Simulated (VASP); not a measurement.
Pt, 1 atom in the cell. The structure is cubic, space group Fm-3m (No. 225). Conventional cell: a = 3.942 Å, b = 3.942 Å, c = 3.942 Å, α = 90.00°, β = 90.00°, γ = 90.00°. Pt (site symmetry m-3m) has 12 Pt at 2.79 Å within 3.7 Å. 

```yaml
Program: VASP 6.6.1
Task: single point
Functional: r2SCAN
Potentials_or_basis: VASP PAW PBE potentials, release 64 (Pt)
Cutoff: 520 eV
k_mesh: 19 × 19 × 19
Occupations: fermi-dirac, width 0.1 eV
Spin: no spin polarisation
Dipole_correction: no
Further_INCAR_settings: ALGO = Normal; EDIFF = 1e-07; NBANDS = 11
```

Potentials or basis: VASP PAW PBE potentials, release 64 (Pt).

Launch:

```bash
$ cat potpaw_PBE.64/Pt/POTCAR > POTCAR
$ cp INCAR.step1 INCAR
$ mpirun -np 1 vasp_std > vasp.out
$ cp INCAR.step2 INCAR
$ mpirun -np 1 vasp_std > vasp.out
```

Hardware: 1 thread of AMD EPYC 7R13 Processor (Zen 3) (shared host).

Problem. How long does it take, and how much memory?

Solution. Wall time 2.7 min on 1 thread of AMD EPYC 7R13 Processor (Zen 3), with other jobs on the host, peak memory 0.14 GiB. Counts: k points 220.
